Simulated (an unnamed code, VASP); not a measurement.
**One calculation of YN, two programs**

File POSCAR:

```
YN
1.0
    0.0000000000      2.4480481424      2.4480481424
    2.5873420817      0.0000000000      2.4480481424
    2.5873420817      2.4480481424      0.0000000000
Y N
1 1
Direct
    0.0000000000      0.0000000000      0.0000000000
    0.5000000000      0.5000000000      0.5000000000
```

The input INCAR.step1:

```
PREC     = Accurate       # precision mode
ENCUT    = 520            # plane-wave cutoff, eV
EDIFF    = 1E-5           # SCF threshold, eV
ISMEAR   = 0              # smearing method
SIGMA    = 0.01           # smearing width, eV
LREAL    = F              # projectors in reciprocal space
LASPH    = T              # aspherical terms in the spheres
NELM     = 100            # most SCF steps
ALGO     = Normal         # electronic algorithm
ISIF     = 2              # what is computed and relaxed
LWAVE    = T              # write WAVECAR
LCHARG   = F              # write CHGCAR
GGA      = PE             # functional
NBANDS   = 15             # bands
```

INCAR.step2

```
PREC     = Accurate       # precision mode
ENCUT    = 520            # plane-wave cutoff, eV
EDIFF    = 1E-6           # SCF threshold, eV
ISMEAR   = 0              # smearing method
SIGMA    = 0.01           # smearing width, eV
LREAL    = F              # projectors in reciprocal space
LASPH    = T              # aspherical terms in the spheres
NELM     = 100            # most SCF steps
ALGO     = Normal         # electronic algorithm
ISIF     = 2              # what is computed and relaxed
LWAVE    = F              # write WAVECAR
LCHARG   = F              # write CHGCAR
GGA      = PE             # functional
LHFCALC  = T              # exact exchange
HFSCREEN = 0.2079         # screening, 1/A
PRECFOCK = Normal       
ISTART   = 1            
NBANDS   = 15             # bands
```

KPOINTS

```
Automatic mesh
0
Gamma
  6 6 6
```

Input for the unnamed code:

```yaml
crystal:
  lattice:
    - [0.0, 2.4480481424, 2.4480481424]
    - [2.5873420817, 0.0, 2.4480481424]
    - [2.5873420817, 2.4480481424, 0.0]
  atoms:
    - { symbol: "Y", position: [0.0, 0.0, 0.0] }
    - { symbol: "N", position: [0.5, 0.5, 0.5] }
kpoints:
  mp_grid: { grid: [6, 6, 6] }
  band_path:
    path:
      - [0.0, 0.0, 0.0]
      - [0.5, 0.0, 0.5]
      - [0.625, 0.25, 0.625]
      - [0.375, 0.375, 0.75]
      - [0.5, 0.5, 0.5]
      - [0.5, 0.25, 0.75]
    npoints: 1
hamiltonian:
  xc: hse06
scf:
  occupations: { method: fixed }
  n_extra_bands: 4
output:
  forces: true
  stress: true
  eigenvalues: true
```

Change from the starting cell: uniaxial_x strain +5.7%.

Alike in both runs: task single point; functional HSE06; k mesh 6 × 6 × 6; no spin polarisation.

|  | VASP | unnamed code |
| --- | --- | --- |
| version | VASP 6.6.1 | unnamed code |
| potentials or method | VASP PAW PBE potentials, release 64 (Y_sv, N) | plane waves, PAW |
| plane-wave cutoff (eV) | 520 | 420 |
| occupations | gaussian, width 0.01 eV | fixed |
| valence electrons in the cell | 16 | 16 |

```tsv
	VASP	unnamed code	unnamed code less VASP
gap on the k mesh at the Fermi level (eV)	1.11	1.11	0.000
pressure (GPa)	-9.0	-8.7	+0.29
traceless stress, the component that is largest in VASP (GPa)	-5.50	-5.53	-0.038
```

The unnamed code's warnings: stress exchange threshold loose, stress scf threshold loose.
